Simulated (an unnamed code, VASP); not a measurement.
## Two plane-wave programs on Ca2P

```
CELL_PARAMETERS angstrom
7.32806 0.21737 0.00347
-3.46232 6.02199 0.00067
-0.00343 -0.00390 8.00522
ATOMIC_POSITIONS crystal
Ca 0.50068 0.53399 0.99985
Ca 0.50093 0.53437 0.49978
Ca 0.00060 0.44973 0.99986
Ca 0.00078 0.44957 0.50025
Ca 0.49960 0.03371 0.00025
Ca 0.49931 0.03370 0.49989
Ca 0.99712 0.88252 0.24994
Ca 0.99865 0.88427 0.75014
P 0.30859 0.70363 0.25009
P 0.30870 0.70377 0.75008
P 0.69291 0.39589 0.25004
P 0.69213 0.39484 0.74983
```

Change from the starting cell: cell x2, atoms moved at random (sigma 0.05 Å) and cell strained at random (1.5 %), then relaxed without symmetry.

Alike in both runs: functional PBE; k mesh 3 × 3 × 2; occupations gaussian, width 0.1 eV; no spin polarisation.

The unnamed code relaxed the structure, and its values are those at the end. VASP's run is a single point on that final structure, the one shown.

|  | VASP | unnamed code |
| --- | --- | --- |
| version | VASP 6.6.1 | unnamed code |
| potentials or method | VASP PAW PBE potentials, release 64 (Ca_sv, P), cutoff 520 eV | scalar-relativistic, plane waves, PAW |
| valence electrons in the cell | 100 | 100 |

The unnamed code gave:

| Item | Value |
| --- | --- |
| gap on the k mesh at the Fermi level (eV) | 0.20 |
| least direct gap on the mesh (eV) | 0.20 |
| pressure (GPa) | 0.0 |
| rms of the force components (eV/Å) | 0.009 |

Problem. What did VASP give for the same quantities?

Solution. gap on the k mesh at the Fermi level (eV): 0.20; least direct gap on the mesh (eV): 0.20; pressure (GPa): 0.1; rms of the force components (eV/Å): 0.010.

Run times:

- unnamed code: 55 s of wall time on 4 threads of an Arm Neoverse V2, started by `dft run input.yaml --threads 4 --pin off --max-ram 8192MiB --backend cpu --events-out ev --progress --plain --runs-dir out`.

Each time is that of a single run on a shared host, so it is rough. The unnamed code's time covers its whole relaxation, of 10 steps. The unnamed code was a development build. These times show the scale of the cost.
